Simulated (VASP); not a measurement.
A run of VASP 6.6.1 is set up as follows.

File INCAR:

```
SYSTEM = Al33N32
PREC     = Accurate       ! precision mode
ENCUT    = 520            ! plane-wave cutoff, eV
EDIFF    = 1E-6           ! SCF threshold, eV
ISMEAR   = -1             ! smearing method
SIGMA    = 0.05           ! smearing width, eV
LREAL    = Auto         
LASPH    = .True.         ! aspherical terms in the spheres
NELM     = 200            ! most SCF steps
ALGO     = Normal         ! electronic algorithm
ISIF     = 2              ! what is computed and relaxed
LWAVE    = .False.        ! write WAVECAR
LCHARG   = .True.         ! write CHGCAR
ISPIN    = 2              ! spin polarisation
MAGMOM   = 0 0 0 0 0 0 0 0.182 0 0.182 0 0 0 0 0 0 0 0 0.182 0 0 0 0 0 0 0 0 0 0.182 0 0 0 0.182 0 0 0 0 0 0 0 0 0.182 0.182 0 0 0 0 0 0 0.182 0 0.182 0 0 0 0 0 0.182 0 0 0 0.182 0 0 0 ! initial moments
LORBIT   = 11             ! projections on sites
GGA      = PS             ! functional
LELF     = .True.         ! ELF
LVHAR    = .True.       
NELECT   = 258.0        
ISYM     = -1           
NBANDS   = 172            ! bands
GGA_COMPAT= .False.
```

KPOINTS

```
explicit points
1
Reciprocal
  0.25000000   0.25000000   0.25000000 1
```

The input POSCAR:

```
Al33N32
1.0
    8.7554440000      0.0000000000      0.0000000000
    0.0000000000      8.7554440000      0.0000000000
    0.0000000000      0.0000000000      8.7554440000
Al N
33 32
Direct
    0.9992390000      0.9987250000      0.9982380000
    0.9943550000      0.9939320000      0.4983950000
    0.9943540000      0.4989400000      0.9934590000
    0.0005130000      0.5000690000      0.4996100000
    0.4993980000      0.9939500000      0.9934430000
    0.5005060000      0.0001420000      0.4995930000
    0.5005150000      0.5001420000      0.9995600000
    0.5235960000      0.5229830000      0.5223650000
    0.2503470000      0.2500150000      0.9992050000
    0.2278490000      0.2273890000      0.5205810000
    0.2519010000      0.7563520000      0.9930690000
    0.2507020000      0.7500210000      0.4992890000
    0.7566700000      0.2514790000      0.9930910000
    0.7503910000      0.2503190000      0.4992620000
    0.7517490000      0.7512940000      0.9980560000
    0.7568320000      0.7564840000      0.4979570000
    0.2504190000      0.9997290000      0.2495650000
    0.2520740000      0.9934990000      0.7558260000
    0.2281440000      0.5209320000      0.2268400000
    0.2507840000      0.4996970000      0.7495210000
    0.7567400000      0.9935430000      0.2510000000
    0.7518160000      0.9985300000      0.7507980000
    0.7504470000      0.4997510000      0.2498360000
    0.7569540000      0.4984020000      0.7559530000
    0.0000150000      0.2501530000      0.2496440000
    0.9938600000      0.2515970000      0.7559410000
    0.9938370000      0.7563910000      0.2511890000
    0.9988550000      0.7514030000      0.7508680000
    0.5212090000      0.2279300000      0.2272580000
    0.5000430000      0.2504200000      0.7496150000
    0.4999750000      0.7500830000      0.2499630000
    0.4987790000      0.7565650000      0.7561210000
    0.3762120000      0.3763100000      0.3761020000
    0.1257230000      0.1253950000      0.1249770000
    0.1129460000      0.1125310000      0.6376730000
    0.1129800000      0.6381000000      0.1122900000
    0.1258620000      0.6250140000      0.6245230000
    0.6381690000      0.1127930000      0.1124040000
    0.6252940000      0.1255190000      0.6245410000
    0.6252790000      0.6250150000      0.1250880000
    0.6389790000      0.6386840000      0.6382170000
    0.3755190000      0.3753390000      0.1398870000
    0.3757080000      0.3754560000      0.6096680000
    0.3757300000      0.8754950000      0.1262720000
    0.3757600000      0.8752990000      0.6230790000
    0.8757120000      0.3754450000      0.1262610000
    0.8755460000      0.3753680000      0.6230830000
    0.8755570000      0.8752150000      0.1227340000
    0.8756530000      0.8753220000      0.6267140000
    0.3755020000      0.1403080000      0.3749070000
    0.3757740000      0.1267240000      0.8750520000
    0.3757050000      0.6101520000      0.3750370000
    0.3756630000      0.6235920000      0.8748880000
    0.8757620000      0.1267130000      0.3749900000
    0.8755330000      0.1231320000      0.8748120000
    0.8754940000      0.6235660000      0.3750170000
    0.8756660000      0.6272330000      0.8748480000
    0.1405860000      0.3752870000      0.3748970000
    0.1270780000      0.3754550000      0.8750430000
    0.1270850000      0.8754940000      0.3750120000
    0.1235790000      0.8752210000      0.8747060000
    0.6103460000      0.3755160000      0.3750520000
    0.6239060000      0.3754210000      0.8748240000
    0.6238790000      0.8752460000      0.3749520000
    0.6276210000      0.8753500000      0.8748860000
```

Potentials or basis: VASP PAW PBE potentials, release 64 (Al, N).

Run with:

```sh
$ cat potpaw_PBE.64/Al/POTCAR potpaw_PBE.64/N/POTCAR > POTCAR
$ mpirun -np 1 vasp_std > vasp.out
```

Task: Estimate the largest force.

Result: 0.125 eV/Å.

Task: Predict the net moment.

Result: 0.00 μB per cell.

Forces in eV/Å, atoms in the order of the input:
```
Al   0.032  0.046  0.058
Al   0.046  0.059  0.056
Al   0.051  0.048  0.071
Al   0.071  0.042  0.041
Al   0.026  0.069  0.084
Al   0.029  0.079  0.041
Al   0.027  0.036  0.095
Al  -0.028 -0.012 -0.007
Al  -0.038 -0.038  0.097
Al   0.016  0.021  0.007
Al  -0.043 -0.055  0.089
Al  -0.047 -0.064  0.050
Al  -0.073 -0.031  0.089
Al  -0.080 -0.042  0.050
Al  -0.050 -0.033  0.068
Al  -0.060 -0.044  0.070
Al  -0.047  0.085 -0.032
Al  -0.057  0.081 -0.049
Al   0.006  0.010  0.031
Al  -0.056  0.057 -0.062
Al  -0.084  0.089 -0.025
Al  -0.059  0.059 -0.030
Al  -0.087  0.053 -0.035
Al  -0.072  0.070 -0.039
Al   0.087 -0.052 -0.046
Al   0.082 -0.047 -0.065
Al   0.088 -0.069 -0.042
Al   0.065 -0.044 -0.040
Al   0.004  0.006  0.014
Al   0.053 -0.051 -0.070
Al   0.058 -0.070 -0.054
Al   0.062 -0.062 -0.063
Al  -0.003 -0.010 -0.016
N   -0.014 -0.005 -0.014
N   -0.041 -0.031  0.040
N   -0.044  0.036 -0.049
N   -0.012  0.009  0.018
N    0.054 -0.044 -0.052
N    0.020 -0.006  0.016
N    0.019  0.016 -0.013
N    0.034  0.031  0.036
N    0.006 -0.007 -0.027
N    0.004 -0.008  0.002
N    0.002 -0.013 -0.011
N    0.001 -0.019 -0.006
N    0.005 -0.008 -0.011
N    0.006 -0.009 -0.006
N    0.004 -0.005 -0.003
N   -0.001 -0.008 -0.025
N    0.004 -0.010 -0.008
N   -0.002 -0.004 -0.019
N    0.002 -0.003 -0.010
N    0.004 -0.005 -0.025
N   -0.003 -0.004 -0.013
N    0.004  0.013 -0.010
N    0.006 -0.006 -0.018
N    0.000 -0.024 -0.011
N   -0.007 -0.004 -0.013
N   -0.002 -0.008 -0.022
N   -0.001 -0.016 -0.014
N    0.012 -0.006 -0.007
N    0.018 -0.009 -0.011
N    0.006 -0.011 -0.020
N    0.006 -0.006 -0.016
N   -0.010 -0.010 -0.014
```

Caveat: the cell carries a net charge on a neutralising background, which shifts energy and pressure; the PAW data sets were made with another functional, which shifts forces and pressure a little.

Cost: the PBEsol single point behind this (65 atoms in its input) needed 9.8 min (wall time) on one MPI rank of AMD EPYC 7R13 (Zen 3). The host was shared with other jobs.
